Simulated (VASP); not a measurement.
# Y (P6_3/mmc) in VASP: further runs, part 2 of 3

VASP 6.6.1.

**3. Relaxation of cell and atoms, PBEsol, target pressure 15 GPa, at which the enthalpy is minimised**

Input file INCAR:

```
SYSTEM = Y
PREC = Accurate
ENCUT = 600
EDIFF = 1E-6
ISMEAR = -1
SIGMA = 0.1
LREAL = .False.
LASPH = .True.
NELM = 100
ALGO = Normal
ISIF = 3
LWAVE = .False.
LCHARG = .False.
GGA = PS
IBRION = 2
NSW = 100
EDIFFG = -0.002
PSTRESS = 150.0
```

Input file KPOINTS:

```
regular mesh
0
Gamma
  16 16 8
  0 0 0
```

Input file POSCAR:

```
Y
1.0
    3.5919920906      0.0000000000      0.0000000000
   -1.7959960453      3.1107564006      0.0000000000
    0.0000000000      0.0000000000      5.6140835325
Y
2
Direct
    0.3333333333      0.6666666667      0.2500000000
    0.6666666667      0.3333333333      0.7500000000
```

Potentials or basis: VASP PAW PBE potentials, release 64 (Y_sv).

Started as:

```
$ cat potpaw_PBE.64/Y_sv/POTCAR > POTCAR
$ mpirun -np 1 vasp_std > vasp.out
```

OUTCAR:

```text
SYSTEM = Y
   PREC = Accurate
   ENCUT = 600
   EDIFF = 1E-6
   ISMEAR = -1
   LREAL = .False.
   LASPH = .True.
   NELM = 100
   ISIF = 3
   GGA = PS
   IBRION = 2
   NSW = 100
   EDIFFG = -0.002
   PSTRESS = 150.0

 ion  position               nearest neighbor table
   1  0.333  0.667  0.250-   2 3.49   2 3.49   2 3.49   2 3.49   2 3.49   2 3.49
   2  0.667  0.333  0.750-   1 3.49   1 3.49   1 3.49   1 3.49   1 3.49   1 3.49

  LATTYP: Found a hexagonal cell.
 ALAT       =     3.5919920906
 C/A-ratio  =     1.5629442913

  Lattice vectors:

 A1 = (   3.5919920906,   0.0000000000,   0.0000000000)
 A2 = (  -1.7959960453,   3.1107564006,   0.0000000000)
 A3 = (   0.0000000000,   0.0000000000,   5.6140835325)

Analysis of symmetry for initial positions (statically):
[... 730 lines left out ...]

--------------------------------------- Ionic step       11  -------------------------------------------

 number of electron      22.0000000 magnetization

------------------------ aborting loop because EDIFF is reached ----------------------------------------
[... 71 lines left out ...]
--------------------------------------- Ionic step       13  -------------------------------------------

 number of electron      22.0000000 magnetization

 Free energy of the ion-electron system (eV)
  ---------------------------------------------------
  ext. energy  EPLUGINS =         0.00000000
  ---------------------------------------------------
  free energy    TOTEN  =       -13.14887617 eV

  energy without entropy =      -13.05603474  energy(sigma->0) =      -13.10245545

 E-fermi :   4.4934     XC(G=0): -10.7769

 val. band max:        4.4895064306   @ k =   0.5000  -0.0000   0.3750
 cond. band min:       4.4934788694   @ k =   0.4375   0.1250   0.5000
 fundamental gap:      0.0039724387
 Fermi energy:         4.4934225689

 k-point     1 :       0.0000    0.0000    0.0000
  band No.  band energies     occupation
      1     -37.5299      2.00000
      2     -37.2875      2.00000
      3     -18.3196      2.00000
      4     -17.0833      2.00000
      5     -17.0833      2.00000
      6     -16.8820      2.00000
      7     -16.8820      2.00000
      8     -16.8310      2.00000
      9      -0.5571      2.00000
     10       2.0916      2.00000
     11       6.4537      0.00000
     12       6.4537      0.00000
     13       6.5590      0.00000
     14       6.7276      0.00000
[... 448 lines left out ...]
  energy  without entropy=      -13.0560347366  energy(sigma->0) =      -13.10245545

  enthalpy is  TOTEN    =        -8.5892504210 eV   P V=        4.5596257513

 reached required accuracy - stopping structural energy minimisation
```

OSZICAR:

```text
N       E                     dE             d eps       ncg     rms          rms(c)
DAV:   1     0.945284291450E+02    0.94528E+02   -0.12527E+04  4500   0.155E+03
DAV:   2    -0.621415988968E+01   -0.10074E+03   -0.99818E+02  5529   0.308E+02
DAV:   3    -0.139939376144E+02   -0.77798E+01   -0.77018E+01  8653   0.508E+01
[... 111 lines left out ...]
  12 F= -.85892502E+01 E0= -.85428347E+01  d E =-.267626E-05
       N       E                     dE             d eps       ncg     rms          rms(c)
DAV:   1    -0.131488779243E+02   -0.39473E-03   -0.67054E-05  4780   0.686E-02    0.955E-03
DAV:   2    -0.131488766016E+02    0.13228E-05   -0.40540E-06  4556   0.148E-02    0.511E-03
DAV:   3    -0.131488761723E+02    0.42924E-06   -0.24297E-06  3379   0.102E-02
  13 F= -.85892504E+01 E0= -.85428297E+01  d E =-.288805E-05
```

CONTCAR:

```text
Y
   1.00000000000000
     3.2823699342721646    0.0000000000000000    0.0000000000000000
    -1.6411849671360823    2.8426157475985918    0.0000000000000000
    -0.0000000000000000    0.0000000000000000    5.2196674855439218
  Y
     2
Direct
     0.3333333332999970    0.6666666667000030    0.2500000000000000
     0.6666666667000030    0.3333333332999970    0.7500000000000000

  0.00000000E+00  0.00000000E+00  0.00000000E+00
  0.00000000E+00  0.00000000E+00  0.00000000E+00
```

It took 15 min on 1 thread of Intel Xeon Platinum 8488C (Sapphire Rapids), shared host; peak memory 0.35 GiB.

Results:

```
Free energy                                                : -13.1489 eV
Relaxed volume                                             : 24.35 Å³/atom
Relaxed cell                                               : a = 3.282 Å, b = 3.282 Å, c = 5.220 Å, α = 90.00°, β = 90.00°, γ = 120.00°
Space group after relaxing (to 0.1 Å)                      : P6_3/mmc (No. 194)
Energy change on relaxing (the run minimises the enthalpy) : +275.7 meV/atom
Ionic steps                                                : 13
Pressure after relaxing                                    : 15.0 GPa
Band gap on the k mesh                                     : zero (bands 11 and 12 overlap by 2.34 eV)
```

Step by step:
```tsv
step	energy change (eV)	largest force (eV/Å)	pressure (GPa)	volume (Å³)
1	0.0000	0.0000	-0.12	62.73
2	1.9926	0.0000	37.87	39.52
3	0.5154	0.0000	14.42	49.12
4	0.5441	0.0000	14.95	48.80
5	0.5682	0.0000	15.36	48.55
6	0.5335	0.0000	14.73	48.90
7	0.5265	0.0000	14.58	48.98
8	0.5501	0.0000	14.97	48.72
9	0.5498	0.0000	14.98	48.72
10	0.5509	0.0000	14.99	48.71
11	0.5541	0.0000	15.05	48.67
12	0.5518	0.0000	15.01	48.70
13	0.5514	0.0000	15.00	48.70
```

Final structure:
```
CELL_PARAMETERS angstrom
3.28237 0.00000 0.00000
-1.64118 2.84262 0.00000
0.00000 0.00000 5.21967
ATOMIC_POSITIONS crystal
Y 0.33333 0.66667 0.25000
Y 0.66667 0.33333 0.75000
```

Caveat: the cell is relaxed towards a set pressure, so the run minimises the enthalpy, not the energy; the volume moved by over 15 % at a fixed basis, so the end points are rough; the PAW data sets were made with another functional, which shifts forces and pressure a little.

**4. Single point, PBEsol**

This run uses another cell than the first one, of 24.44 Å³/atom.

Input file INCAR:

```
SYSTEM = Y
PREC = Accurate ; ENCUT = 520
EDIFF = 1E-6 ; ISMEAR = -1
SIGMA = 0.1 ; LREAL = .FALSE.
LASPH = .TRUE. ; NELM = 100
ALGO = Normal ; ISIF = 2
LWAVE = .FALSE. ; LCHARG = .FALSE.
GGA = PS ; NBANDS = 18
```

Input file KPOINTS:

```
regular mesh
0
G
  16 16 8
  0 0 0
```

Input file POSCAR:

```
Y
1.0
    3.2872656344      0.0000000000      0.0000000000
   -1.6436328172      2.8468555484      0.0000000000
    0.0000000000      0.0000000000      5.2222995478
Y
2
Direct
    0.3333333333      0.6666666667      0.2500000000
    0.6666666667      0.3333333333      0.7500000000
```

Started as:

```
$ cat potpaw_PBE.64/Y_sv/POTCAR > POTCAR
$ mpirun -np 1 vasp_std > vasp.out
```

Wall time 35 s (1 thread of Intel Xeon 6975P-C (Granite Rapids), shared host); peak memory 0.26 GiB.

The run converged. Its results:

- Free energy: -13.1639 eV
- Pressure: 14.7 GPa
- Band gap on the k mesh: zero (bands 11 and 12 overlap by 2.34 eV)

Levels at points of the mesh, in eV from the Fermi level:
```tsv
k point	band 7	band 8	band 9	band 10	band 11	band 12	band 13	band 14	band 15	band 16
(0.00, 0.00, 0.00)	-21.39	-21.34	-5.05	-2.40	1.96	1.96	2.05	2.24	2.80	2.80
(0.50, 0.00, 0.00)	-21.70	-21.54	-1.91	-1.78	-1.41	0.70	1.63	1.88	2.67	6.77
(0.00, 0.00, 0.50)	-21.49	-21.49	-3.24	-3.24	1.03	1.03	1.88	1.88	1.88	1.88
(0.50, 0.00, 0.50)	-21.70	-21.70	-2.22	-2.22	-0.18	-0.18	2.52	2.52	3.49	3.49
```

Caveat: the cell stands under pressure; the PAW data sets were made with another functional, which shifts forces and pressure a little.

**5. Single point, PBEsol**

This run uses another cell than the first one, of 26.13 Å³/atom.

Input file INCAR:

```
ALGO = Normal
EDIFF = 1E-6
ENCUT = 520
GGA = PS
ISIF = 2
ISMEAR = -1
LASPH = T
LCHARG = F
LREAL = F
LWAVE = F
NBANDS = 18
NELM = 60
PREC = Accurate
SIGMA = 0.1
```

Input file KPOINTS:

```
k-points
0
Gamma
  16 16 8
```

Input file POSCAR:

```
Y
1.0
    3.3696105939      0.0000000000      0.0000000000
   -1.6848052969      2.9181683751      0.0000000000
    0.0000000000      0.0000000000      5.3140093122
Y
2
Direct
    0.3333333333      0.6666666667      0.2500000000
    0.6666666667      0.3333333333      0.7500000000
```

Potentials or basis: VASP PAW PBE potentials, release 64 (Y_sv).

Started as:

```
$ cat potpaw_PBE.64/Y_sv/POTCAR > POTCAR
$ mpirun -np 1 vasp_std > vasp.out
```

OUTCAR:

```text
EDIFF = 1E-6
   ENCUT = 520
   GGA = PS
   ISIF = 2
   ISMEAR = -1
   LASPH = T
   LREAL = F
   NELM = 60
   PREC = Accurate

 ion  position               nearest neighbor table
   1  0.333  0.667  0.250-   2 3.29   2 3.29   2 3.29   2 3.29   2 3.29   2 3.29
   2  0.667  0.333  0.750-   1 3.29   1 3.29   1 3.29   1 3.29   1 3.29   1 3.29

  LATTYP: Found a hexagonal cell.
 ALAT       =     3.3696105939
 C/A-ratio  =     1.5770395908

  Lattice vectors:

 A1 = (   3.3696105939,   0.0000000000,   0.0000000000)
 A2 = (  -1.6848052969,   2.9181683751,   0.0000000000)
 A3 = (   0.0000000000,   0.0000000000,   5.3140093122)

Analysis of symmetry for initial positions (statically):
=====================================================================
 Subroutine PRICEL returns:
 Original cell was already a primitive cell.

 Routine SETGRP: Setting up the symmetry group for a
 hexagonal supercell.

 Subroutine GETGRP returns: Found 24 space group operations
 (whereof 12 operations were pure point group operations)
 out of a pool of 24 trial point group operations.

The static configuration has the point symmetry D_3d.
 The point group associated with its full space group is D_6h.

Analysis of symmetry for dynamics (positions and initial velocities):
=====================================================================
 Subroutine PRICEL returns:
 Original cell was already a primitive cell.

 Routine SETGRP: Setting up the symmetry group for a
 hexagonal supercell.

 Subroutine GETGRP returns: Found 24 space group operations
 (whereof 12 operations were pure point group operations)
 out of a pool of 24 trial point group operations.

The dynamic configuration has the point symmetry D_3d.
 The point group associated with its full space group is D_6h.

 Subroutine INISYM returns: Found 24 space group operations
 (whereof 12 operations are pure point group operations),
 and found     1 'primitive' translations

[... 110 lines left out ...]
   EFERMI_NEDOS =   21; number of points for ismear=-14 and -15
   IALGO  =     38    algorithm
   IMIX   =      4    mixing-type and parameters
     AMIX     =   0.40;   BMIX     =  1.00
     AMIX_MAG =   1.60;   BMIX_MAG =  1.00
  volume/ion in A,a.u.               =      26.13       176.31
  Fermi-wavevector in a.u.,A,eV,Ry     =   1.227001  2.318696 20.484001  1.505532
  Thomas-Fermi vector in A             =   2.361981
   LORBIT       =      0    0 simple, 1 ext, 2 COOP (PROOUT), +10 PAW based schemes
   GGA     = PS    functional components
   LHFCALC =     F    Hartree Fock is set to
   AEXX    =    0.0000 exact exchange contribution
   IVDW    =     0    specifies the selected vdW correction
   LEPSILON=     F    determine dielectric tensor
   LRPA    =     F    only Hartree local field effects (RPA)
 non-spin polarized calculation
  energy-cutoff  :      520.00
  volume of cell :       52.25
 maximum number of plane-waves:      1426
 NGX is ok and might be reduce to    28

 number of electron      22.0000001 magnetization

 Free energy of the ion-electron system (eV)
  ---------------------------------------------------
  ext. energy  EPLUGINS =         0.00000000
  ---------------------------------------------------
  free energy    TOTEN  =       -13.42004051 eV

  energy without entropy =      -13.31959180  energy(sigma->0) =      -13.36981615

 E-fermi :   4.0864     XC(G=0): -10.4703

 val. band max:        4.0589636825   @ k =   0.2500   0.0000   0.0000
 cond. band min:       4.0944215247   @ k =   0.3750   0.0000   0.5000
 fundamental gap:      0.0354578422
 Fermi energy:         4.0864374947

 k-point     1 :       0.0000    0.0000    0.0000
  band No.  band energies     occupation
      1     -38.0338      2.00000
      2     -37.8445      2.00000
      3     -18.6917      2.00000
      4     -17.6881      2.00000
      5     -17.6881      2.00000
      6     -17.5153      2.00000
[... 481 lines left out ...]
      5     -18.2090      2.00000
      6     -17.9318      2.00000
[... 10 lines left out ...]
     17       9.4162      0.00000
     18      10.4686      0.00000

 [... further k-points ...]

------------------------ aborting loop because EDIFF is reached ----------------------------------------

  FORCE on cell =-STRESS in cart. coord.  units (eV):
  Direction    XX          YY          ZZ          XY          YZ          ZX
  --------------------------------------------------------------------------------------
  -------------------------------------------------------------------------------------
  Total        3.1710495      3.1710495      3.1924349      0.0000000      0.0000000     -0.0000000
  in kB       97.2302131     97.2302131     97.8859288      0.0000000      0.0000000     -0.0000000
  external PRESSURE =      97.4487850 kB  Pullay stress =       0.0000000 kB

 VOLUME and BASIS-vectors are now :
 -----------------------------------------------------------------------------
  energy-cutoff  :      520.00
  volume of cell :       52.25
      direct lattice vectors                 reciprocal lattice vectors
     3.369610594  0.000000000  0.000000000     0.296770197  0.171340353  0.000000000
    -1.684805297  2.918168375  0.000000000     0.000000000  0.342680706  0.000000000
     0.000000000  0.000000000  5.314009312     0.000000000  0.000000000  0.188181831

 POSITION                                       TOTAL-FORCE (eV/Angst)
 -----------------------------------------------------------------------------------
     -0.00000      1.94545      1.32850        -0.000000      0.000000      0.000000
      1.68481      0.97272      3.98551         0.000000     -0.000000      0.000000
 -----------------------------------------------------------------------------------
    total drift:                                0.000000     -0.000000      0.000000

  FREE ENERGIE OF THE ION-ELECTRON SYSTEM (eV)
  ---------------------------------------------------
  free  energy   TOTEN  =       -13.4200405117 eV

  energy  without entropy=      -13.3195917970  energy(sigma->0) =      -13.36981615
```

OSZICAR:

```text
N       E                     dE             d eps       ncg     rms          rms(c)
DAV:   1     0.899215814431E+02    0.89922E+02   -0.11472E+04  5400   0.119E+03
DAV:   2    -0.637928068530E+01   -0.96301E+02   -0.94511E+02  6684   0.265E+02
DAV:   3    -0.134938104601E+02   -0.71145E+01   -0.70380E+01  8924   0.442E+01
DAV:   4    -0.136973244728E+02   -0.20351E+00   -0.20326E+00  6592   0.749E+00
DAV:   5    -0.137024743036E+02   -0.51498E-02   -0.51492E-02  7324   0.901E-01    0.377E+01
DAV:   6    -0.134396363493E+02    0.26284E+00   -0.37748E-01  5894   0.394E+00    0.232E+01
DAV:   7    -0.134323104784E+02    0.73259E-02   -0.77342E-01  7832   0.497E+00    0.196E+00
DAV:   8    -0.134198930177E+02    0.12417E-01   -0.12373E-01  6576   0.209E+00    0.485E-01
DAV:   9    -0.134200875921E+02   -0.19457E-03   -0.50397E-03  6856   0.473E-01    0.206E-01
DAV:  10    -0.134200376179E+02    0.49974E-04   -0.49831E-04  7270   0.159E-01    0.435E-02
DAV:  11    -0.134200423851E+02   -0.47673E-05   -0.25543E-05  7490   0.328E-02    0.280E-02
DAV:  12    -0.134200404487E+02    0.19364E-05   -0.52368E-06  5702   0.195E-02    0.538E-03
DAV:  13    -0.134200405117E+02   -0.62957E-07   -0.21998E-07  3154   0.416E-03
   1 F= -.13420041E+02 E0= -.13369816E+02  d E =-.100449E+00
```

Run time: 52 s. Hardware: 1 thread of Intel Xeon 6975P-C (Granite Rapids), shared host; peak memory 0.28 GiB.

What came out:

```yaml
Free_energy: -13.4200 eV
Pressure: 9.7 GPa
Band_gap_on_the_k_mesh: zero (bands 11 and 12 overlap by 2.16 eV)
```

Caveat: the cell stands under pressure; the PAW data sets were made with another functional, which shifts forces and pressure a little.

[end of part 2 of 3]

The gap in the log of VASP goes by the Fermi energy; the results here count the filled bands.